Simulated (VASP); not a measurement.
# HfN (Fm-3m) in VASP: single point with PBEsol

Aim: the single point of HfN with PBEsol.

Program: VASP 6.6.1. These are calculated values, not measurements. Logs are shortened: lines on timing, memory, paths and dates and some standing lists are left out, and cuts for length are marked.

### 1 The cell of the first run

Symmetry: Fm-3m, No. 225, cubic system. The conventional cell has a = 4.512 Å, b = 4.512 Å, c = 4.512 Å, α = 90.00°, β = 90.00°, γ = 90.00°. Within 3.0 Å of Hf (site symmetry m-3m) lie 6 N at 2.26 Å. N (site symmetry m-3m) has 6 Hf at 2.26 Å within 3.0 Å.

### 2 Single point, PBEsol

File INCAR:

```
ALGO = Normal
EDIFF = 1E-6
ENCUT = 600
GGA = PS
GGA_COMPAT = False
ISIF = 2
ISMEAR = 0
LASPH = True
LCHARG = False
LREAL = False
LWAVE = False
NBANDS = 14
NELM = 120
PREC = Accurate
SIGMA = 0.1
```

File KPOINTS:

```
k-points
0
Gamma
  16 16 16
```

File POSCAR:

```
HfN
1.0
    0.0000000000      2.2560000000      2.2560000000
    2.2560000000      0.0000000000      2.2560000000
    2.2560000000      2.2560000000      0.0000000000
Hf N
1 1
Direct
    0.0000000000      0.0000000000      0.0000000000
    0.5000000000      0.5000000000      0.5000000000
```

Potentials or basis: VASP PAW PBE potentials, release 64 (Hf_pv, N).

Launch:

```sh
$ cat potpaw_PBE.64/Hf_pv/POTCAR potpaw_PBE.64/N/POTCAR > POTCAR
$ mpirun -np 1 vasp_std > vasp.out
```

OUTCAR:

```text
EDIFF = 1E-6
   ENCUT = 600
   GGA = PS
   ISIF = 2
   ISMEAR = 0
   LASPH = True
   LREAL = False
   NELM = 120
   PREC = Accurate

 ion  position               nearest neighbor table
   1  0.000  0.000  0.000-   2 2.26   2 2.26   2 2.26   2 2.26   2 2.26   2 2.26
   2  0.500  0.500  0.500-   1 2.26   1 2.26   1 2.26   1 2.26   1 2.26   1 2.26

  LATTYP: Found a face centered cubic cell.
 ALAT       =     4.5120000000

  Lattice vectors:

 A1 = (   0.0000000000,   2.2560000000,   2.2560000000)
 A2 = (   2.2560000000,   0.0000000000,   2.2560000000)
 A3 = (   2.2560000000,   2.2560000000,   0.0000000000)

Analysis of symmetry for initial positions (statically):
=====================================================================
 Subroutine PRICEL returns:
 Original cell was already a primitive cell.

 Routine SETGRP: Setting up the symmetry group for a
 face centered cubic supercell.

 Subroutine GETGRP returns: Found 48 space group operations
 (whereof 48 operations were pure point group operations)
 out of a pool of 48 trial point group operations.

The static configuration has the point symmetry O_h .

Analysis of symmetry for dynamics (positions and initial velocities):
=====================================================================
 Subroutine PRICEL returns:
 Original cell was already a primitive cell.

 Routine SETGRP: Setting up the symmetry group for a
 face centered cubic supercell.

 Subroutine GETGRP returns: Found 48 space group operations
 (whereof 48 operations were pure point group operations)
 out of a pool of 48 trial point group operations.

The dynamic configuration has the point symmetry O_h .

 Subroutine INISYM returns: Found 48 space group operations
 (whereof 48 operations are pure point group operations),
 and found     1 'primitive' translations

----------------------------------------------------------------------------------------

                                     Primitive cell

  volume of cell :      22.9640

  direct lattice vectors                    reciprocal lattice vectors
     0.000000000  2.256000000  2.256000000    -0.221631206  0.221631206  0.221631206
     2.256000000  0.000000000  2.256000000     0.221631206 -0.221631206  0.221631206
     2.256000000  2.256000000  0.000000000     0.221631206  0.221631206 -0.221631206

  length of vectors
     3.190465797  3.190465797  3.190465797     0.383876509  0.383876509  0.383876509

  position of ions in fractional coordinates (direct lattice)
     0.000000000  0.000000000  0.000000000
     0.500000000  0.500000000  0.500000000

  ion indices of the primitive-cell ions
   primitive index   ion index
                 1           1
                 2           2

----------------------------------------------------------------------------------------

 KPOINTS: k-points

Automatic generation of k-mesh.
 Grid dimensions read from file:
 generate k-points for:   16   16   16

 Generating k-lattice:

  Cartesian coordinates                     Fractional coordinates (reciprocal lattice)
    -0.013851950  0.013851950  0.013851950     0.062500000  0.000000000  0.000000000
     0.013851950 -0.013851950  0.013851950     0.000000000  0.062500000  0.000000000
     0.013851950  0.013851950 -0.013851950     0.000000000  0.000000000  0.062500000

  Length of vectors
     0.023992282  0.023992282  0.023992282

  Shift w.r.t. Gamma in fractional coordinates (k-lattice)
     0.000000000  0.000000000  0.000000000

 Subroutine IBZKPT returns following result:
 ===========================================

 Found    145 irreducible k-points:

 Following reciprocal coordinates:
            Coordinates               Weight
  0.000000  0.000000  0.000000      1.000000
  0.062500  0.000000  0.000000      8.000000
  0.125000  0.000000  0.000000      8.000000
  0.187500  0.000000  0.000000      8.000000
  0.250000  0.000000  0.000000      8.000000
  0.312500  0.000000  0.000000      8.000000
[... 16 lines left out ...]
 -0.125000  0.062500  0.000000     24.000000
 -0.062500  0.062500  0.000000     12.000000
 [... further k-points ...]
   k-points           NKPTS =    145   k-points in BZ     NKDIM =    145   number of bands    NBANDS=     14
   number of dos      NEDOS =    301   number of ions     NIONS =      2
   total plane-waves  NPLWV =  21952
   dimension x,y,z NGX =    28 NGY =   28 NGZ =   28
   dimension x,y,z NGXF=    56 NGYF=   56 NGZF=   56
   ions per type =               1   1
   NGX,Y,Z   is equivalent  to a cutoff of  14.59, 14.59, 14.59 a.u.
   NGXF,Y,Z  is equivalent  to a cutoff of  29.18, 29.18, 29.18 a.u.
 SYSTEM =  unknown system
   PREC   = accura    normal or accurate (medium, high low for compatibility)
   ISTART =      0    job   : 0-new  1-cont  2-samecut
   ICHARG =      2    charge: 1-file 2-atom 10-const
   ISPIN  =      1    spin polarized calculation?
   LNONCOLLINEAR =      F non collinear calculations
   LSORBIT =      F    spin-orbit coupling
   LASPH  =      T    aspherical Exc in radial PAW
   ENCUT  =  600.0 eV  44.10 Ry    6.64 a.u.   6.37  6.37  6.37*2*pi/ulx,y,z
   NELM   =    120;   NELMIN=  2; NELMDL= -5     # of ELM steps
   EDIFF  = 0.1E-05   stopping-criterion for ELM
   LREAL  =      F    real-space projection
   EDIFFG = 0.1E-04   stopping-criterion for IOM
   NSW    =      0    number of steps for IOM
   IBRION =     -1    ionic relax: 0-MD 1-quasi-New 2-CG
   NFREE  =      0    steps in history (QN), initial steepest desc. (CG)
   ISIF   =      2    stress and relaxation
   ISYM   =      2    0-nonsym 1-usesym 2-fastsym
   POTIM  = 0.5000    time-step for ionic-motion
   TEBEG  =    0.0;   TEEND  =   0.0 temperature during run
   PSTRESS=    0.0 pullay stress
   NELECT =      15.0000    total number of electrons
   NUPDOWN=      -1.0000    fix difference up-down
   EMIN   =  10.00;   EMAX   =-10.00  energy-range for DOS
   EFERMI =   0.00;   METHOD = LEGACY
   ISMEAR =     0;   SIGMA  =   0.10  broadening in eV -4-tet -1-fermi 0-gaus
   EFERMI_NEDOS =   21; number of points for ismear=-14 and -15
   IALGO  =     38    algorithm
   IMIX   =      4    mixing-type and parameters
     AMIX     =   0.40;   BMIX     =  1.00
     AMIX_MAG =   1.60;   BMIX_MAG =  1.00
  volume/ion in A,a.u.               =      11.48        77.48
  Fermi-wavevector in a.u.,A,eV,Ry     =   1.420440  2.684242 27.451783  2.017649
  Thomas-Fermi vector in A             =   2.541355
   LORBIT       =      0    0 simple, 1 ext, 2 COOP (PROOUT), +10 PAW based schemes
   GGA     = PS    functional components
   LHFCALC =     F    Hartree Fock is set to
   AEXX    =    0.0000 exact exchange contribution
   IVDW    =     0    specifies the selected vdW correction
   LEPSILON=     F    determine dielectric tensor
   LRPA    =     F    only Hartree local field effects (RPA)
 non-spin polarized calculation
 Gauss-broadening in eV      SIGMA  =   0.10
  energy-cutoff  :      600.00
  volume of cell :       22.96
 maximum number of plane-waves:       785
 NGX is ok and might be reduce to    28
   NGX = 13   NGY = 13   NGZ = 13

 number of electron      15.0000002 magnetization

 Free energy of the ion-electron system (eV)
  ---------------------------------------------------
  ext. energy  EPLUGINS =         0.00000000
  ---------------------------------------------------
  free energy    TOTEN  =       -22.99388801 eV

  energy without entropy =      -22.99092731  energy(sigma->0) =      -22.99240766

 E-fermi :   8.2257     XC(G=0): -12.9148

 val. band max:        8.2130490596   @ k =  -0.4375   0.3125   0.1250
 cond. band min:       8.2263274790   @ k =  -0.1250   0.0625   0.0000
 fundamental gap:      0.0132784194
 Fermi energy:         8.2257331541

 k-point     1 :       0.0000    0.0000    0.0000
  band No.  band energies     occupation
      1     -22.8113      2.00000
      2     -22.8113      2.00000
      3     -22.8113      2.00000
      4      -9.2281      2.00000
      5       5.2462      2.00000
      6       5.2462      2.00000
      7       5.2462      2.00000
      8       7.8604      2.00000
      9       7.8604      2.00000
     10       7.8604      2.00000
     11      10.0841      0.00000
     12      10.1870      0.00000
     13      10.1870      0.00000
     14      17.7821      0.00000

 k-point     2 :       0.0625    0.0000    0.0000
  band No.  band energies     occupation
      1     -22.8528      2.00000
      2     -22.8147      2.00000
      3     -22.8147      2.00000
      4      -9.1354      2.00000
      5       4.8325      2.00000
      6       5.0047      2.00000
      7       5.0047      2.00000
      8       7.9777      1.99955
      9       7.9976      1.99874
     10       7.9976      1.99874
     11      10.3775      0.00000
     12      10.4979      0.00000
     13      10.4979      0.00000
     14      18.0927      0.00000

 k-point     3 :       0.1250    0.0000    0.0000
  band No.  band energies     occupation
      1     -22.9689      2.00000
      2     -22.8244      2.00000
      3     -22.8244      2.00000
      4      -8.8693      2.00000
      5       3.9097      2.00000
      6       4.4475      2.00000
      7       4.4475      2.00000
      8       8.1771      1.50837
      9       8.3567      0.06390
     10       8.3567      0.06390
     11      11.1222      0.00000
     12      11.3049      0.00000
     13      11.3049      0.00000
     14      18.9565      0.00000
[... 324 lines left out ...]
 k-point    23 :      -0.1250    0.0625    0.0000
  band No.  band energies     occupation
      1     -23.0362      2.00000
      2     -22.8597      2.00000
      3     -22.8191      2.00000
      4      -8.6800      2.00000
      5       3.3086      2.00000
      6       3.9719      2.00000
      7       4.4150      2.00000
      8       8.2263      0.99329
      9       8.3292      0.14329
     10       9.0611      0.00000
     11      10.7525      0.00000
     12      12.0519      0.00000
     13      12.2782      0.00000
     14      19.5643      0.00000

 k-point    24 :      -0.0625    0.0625    0.0000
  band No.  band energies     occupation
      1     -22.9102      2.00000
      2     -22.8360      2.00000
      3     -22.8132      2.00000
      4      -8.9870      2.00000
      5       4.2132      2.00000
      6       4.5681      2.00000
      7       4.8850      2.00000
      8       8.0344      1.99317
      9       8.0362      1.99266
     10       8.4837      0.00026
     11      10.3033      0.00000
     12      11.1125      0.00000
     13      11.2407      0.00000
     14      18.5853      0.00000

 [... further k-points ...]
[... 5 lines left out ...]
  --------------------------------------------------------------------------------------
  -------------------------------------------------------------------------------------
  Total       -0.6064663     -0.6064663     -0.6064663      0.0000000      0.0000000      0.0000000
  in kB      -42.3126227    -42.3126227    -42.3126227      0.0000000      0.0000000      0.0000000
  external PRESSURE =     -42.3126227 kB  Pullay stress =       0.0000000 kB

 VOLUME and BASIS-vectors are now :
 -----------------------------------------------------------------------------
  energy-cutoff  :      600.00
  volume of cell :       22.96
      direct lattice vectors                 reciprocal lattice vectors
     0.000000000  2.256000000  2.256000000    -0.221631206  0.221631206  0.221631206
     2.256000000  0.000000000  2.256000000     0.221631206 -0.221631206  0.221631206
     2.256000000  2.256000000  0.000000000     0.221631206  0.221631206 -0.221631206

 POSITION                                       TOTAL-FORCE (eV/Angst)
 -----------------------------------------------------------------------------------
      0.00000      0.00000      0.00000         0.000000     -0.000000     -0.000000
      2.25600      2.25600      2.25600        -0.000000      0.000000      0.000000
 -----------------------------------------------------------------------------------
    total drift:                                0.000000      0.000000      0.000000

  FREE ENERGIE OF THE ION-ELECTRON SYSTEM (eV)
  ---------------------------------------------------
  free  energy   TOTEN  =       -22.9938880117 eV

  energy  without entropy=      -22.9909273126  energy(sigma->0) =      -22.99240766
```

Wall time 79 s (1 thread of Intel Xeon 8259CL, shared host); peak memory 0.21 GiB.

Results:

| Quantity | Value |
| --- | --- |
| Free energy | -22.9939 eV |
| Pressure | -4.2 GPa |
| Band gap on the k mesh | zero (an odd number of electrons rules out a gap without spin polarisation) |

Caveat: the cell stands under tension; the PAW data sets were made with another functional, which shifts forces and pressure a little; spin-orbit coupling is left out, which moves the levels of the heavy elements.
